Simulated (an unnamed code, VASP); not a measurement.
## Li2O: VASP beside the unnamed code

```
Li O
1.0
     1.57860    0.91141    4.75937
    -1.57860    0.91141    4.75937
     0.00000   -1.82281    4.75937
Li O
2 1
Direct
  0.26645 0.26645 0.26645
  0.73355 0.73355 0.73355
  0.00000 0.00000 0.00000
```

Alike in both runs: task single point; functional PBE; k mesh 6 × 6 × 6; occupations gaussian, width 0.1 eV; no spin polarisation.

|  | VASP | unnamed code |
| --- | --- | --- |
| version | VASP 6.6.1 | unnamed code |
| potentials or method | VASP PAW PBE potentials, release 64 (Li_sv, O) | scalar-relativistic, plane waves, PAW |
| plane-wave cutoff (eV) | 750 | 420 |
| valence electrons in the cell | 12 | 12 |

The unnamed code gave:

```
gap on the k mesh at the Fermi level (eV)                     : none
pressure (GPa)                                                : -7.4
traceless stress, the component that is largest in VASP (GPa) : -6.79
rms of the force components (eV/Å)                            : 0.795
```

Task: What did VASP give for the same quantities?

Result: gap on the k mesh at the Fermi level (eV): none; pressure (GPa): -7.6; traceless stress, the component that is largest in VASP (GPa): -6.69; rms of the force components (eV/Å): 0.794.

Atom by atom the forces differ by 0.001 eV/Å (rms over components). A gap of «none» marks a metal or a gap that the smearing closes.

The k mesh is coarse, so the values compare programs but aren't converged.
